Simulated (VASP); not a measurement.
A run of VASP 6.6.1 is set up as follows.

File INCAR:

```
PREC = Accurate ; ENCUT = 520
EDIFF = 1E-6 ; ISMEAR = 0
SIGMA = 0.03 ; LREAL = Auto
LASPH = True ; NELM = 120
ALGO = Normal ; ISIF = 2
LWAVE = False ; LCHARG = False
GGA = PE ; IVDW = 12
NBANDS = 186 ; GGA_COMPAT = False
NELMDL = -8
```

File KPOINTS:

```
regular mesh
0
Gamma
  1 1 1
```

Contents of POSCAR:

```
Al24H3NO36
1.0
    9.5180000000      0.0000000000      0.0000000000
   -4.7590000000      8.2428300000      0.0000000000
    0.0000000000      0.0000000000     21.5063460000
Al O N H
24 36 1 3
Direct
    0.0000000000      0.0000000000      0.2169200000
    0.3352206300      0.1667712400      0.3030033600
   -0.0018079500     -0.0008778700      0.3577004400
    0.3333330000      0.1666670000      0.1162450000
    0.1666670000      0.3333330000      0.1941760000
    0.1668738600      0.3356110900      0.3160393000
    0.0000000000      0.5000000000      0.2169200000
    0.3346219900      0.6651262200      0.3054248800
   -0.0007454900      0.5003317500      0.3609075300
    0.3333330000      0.6666670000      0.1162450000
    0.1666670000      0.8333330000      0.1941760000
    0.1664027200      0.8331502800      0.3176118500
    0.5000000000      0.0000000000      0.2169200000
    0.8326393300      0.1670547100      0.3056455000
    0.5006565500      0.0005090100      0.3606990200
    0.8333330000      0.1666670000      0.1162450000
    0.6666670000      0.3333330000      0.1941760000
    0.6645927600      0.3351806600      0.3172122000
    0.5000000000      0.5000000000      0.2169200000
    0.8297594900      0.6652591400      0.3047766100
    0.5105083900      0.5112510300      0.3843580700
    0.8333330000      0.6666670000      0.1162450000
    0.6666670000      0.8333330000      0.1941760000
    0.6647882300      0.8306942300      0.3169654900
    0.1531200000      0.0000000000      0.1552100000
    0.0000000000      0.1531200000      0.1552100000
    0.3468800000      0.3468800000      0.1552100000
    0.4937052500      0.1756189600      0.3589461400
    0.3288826200      0.3240920900      0.3579955900
    0.1811614000      0.0078452600      0.3581231500
    0.0100416300      0.3347882300      0.2584135400
    0.1653805700      0.1763458600      0.2584569100
    0.3207953500      0.4866796900      0.2574370800
    0.1531200000      0.5000000000      0.1552100000
    0.0000000000      0.6531200000      0.1552100000
    0.3468800000      0.8468800000      0.1552100000
    0.4948654900      0.6731101900      0.3579958200
    0.3249172500      0.8198120300      0.3588153500
    0.1799652500      0.5044636500      0.3593893700
    0.0110312400      0.8359229200      0.2587900600
    0.1646396500      0.6758362500      0.2585999500
    0.3234454500      0.9881003600      0.2580161700
    0.6531200000      0.0000000000      0.1552100000
    0.5000000000      0.1531200000      0.1552100000
    0.8468800000      0.3468800000      0.1552100000
    0.9976591400      0.1774554100      0.3588930500
    0.8230561000      0.3200703100      0.3588704000
    0.6806852300      0.0043792900      0.3588722400
    0.5109314300      0.3327015900      0.2568777400
    0.6642403100      0.1753416700      0.2587047300
    0.8234874400      0.4887422800      0.2581071100
    0.6531200000      0.5000000000      0.1552100000
    0.5000000000      0.6531200000      0.1552100000
    0.8468800000      0.8468800000      0.1552100000
    0.9941910400      0.6758200500      0.3588339600
    0.8227666800      0.8183141000      0.3590978200
    0.6776116700      0.5059374600      0.3574153500
    0.5110886400      0.8352577500      0.2583083700
    0.6667203000      0.6794907800      0.2564119500
    0.8259555600      0.9904153900      0.2591071900
    0.4240351300      0.4119309300      0.4620980400
    0.3286022600      0.3127536200      0.4127017200
    0.3678267300      0.4538973900      0.4905754600
    0.4817611200      0.3669894600      0.4882029100
```

Potentials or basis: VASP PAW PBE potentials, release 64 (Al, O, N, H).

Launch:

```console
$ cat potpaw_PBE.64/Al/POTCAR potpaw_PBE.64/O/POTCAR potpaw_PBE.64/N/POTCAR potpaw_PBE.64/H/POTCAR > POTCAR
$ mpirun -np 1 vasp_gam > vasp.out
```

Task: Predict the largest force.

Result: 6.588 eV/Å.

Task: Estimate the dispersion energy per atom.

Result: -0.156 eV.

Forces on the atoms (eV/Å):
```
Al  -0.034 -0.021 -2.501
Al  -0.008  0.017  0.016
Al   0.000  0.008  0.040
Al   0.028  0.032  6.568
Al   0.013  0.128 -0.669
Al   0.025  0.002  0.016
Al  -0.026  0.045 -2.347
Al   0.007 -0.002  0.011
Al   0.004 -0.002  0.036
Al   0.015 -0.023  6.587
Al   0.025 -0.045 -0.534
Al   0.005  0.005  0.014
Al   0.048 -0.016 -2.394
Al   0.004  0.006  0.010
Al  -0.008 -0.007  0.037
Al  -0.002  0.007  6.585
Al  -0.078 -0.019 -0.507
Al  -0.005  0.001  0.013
Al  -0.012  0.057 -1.765
Al  -0.004 -0.002  0.009
Al  -0.005 -0.014  0.041
Al  -0.044 -0.003  6.574
Al   0.075 -0.124 -0.524
Al   0.000 -0.001  0.010
O    1.885  0.486 -1.196
O   -1.366  1.401 -1.199
O   -0.530 -1.956 -1.317
O   -0.015  0.019 -0.015
O   -0.005 -0.008 -0.049
O    0.022  0.004 -0.016
O   -0.002 -0.004  0.002
O   -0.003  0.001 -0.004
O   -0.002  0.002  0.002
O    1.843  0.499 -1.280
O   -1.364  1.426 -1.203
O   -0.533 -1.897 -1.238
O   -0.008  0.005 -0.014
O   -0.010 -0.020 -0.017
O    0.024 -0.001 -0.015
O    0.001 -0.006  0.003
O    0.000  0.002  0.005
O   -0.004 -0.004  0.001
O    1.928  0.501 -1.202
O   -1.367  1.334 -1.310
O   -0.516 -1.918 -1.239
O   -0.013  0.017 -0.016
O   -0.016 -0.025 -0.019
O    0.031 -0.001 -0.019
O    0.004  0.000  0.001
O    0.002  0.004  0.003
O   -0.001  0.000  0.000
O    1.942  0.517 -1.336
O   -1.463  1.402 -1.343
O   -0.468 -1.814 -1.295
O   -0.020  0.026 -0.017
O   -0.011 -0.023 -0.015
O    0.008  0.002 -0.015
O    0.003 -0.001  0.001
O    0.002  0.002  0.002
O   -0.006 -0.003  0.004
N    0.008 -0.009 -0.001
H    0.006  0.002  0.052
H   -0.014  0.009 -0.003
H    0.003  0.000 -0.009
```

Caveat: the k points lie up to 0.76 Å⁻¹ apart; there is no dipole correction, which matters where the two faces differ.

Timing: the PBE+D3(BJ) single point behind this (64 atoms in its input) took 19 min on one MPI rank of virtual AMD Turin. The host was shared with other jobs, which can slow a run.
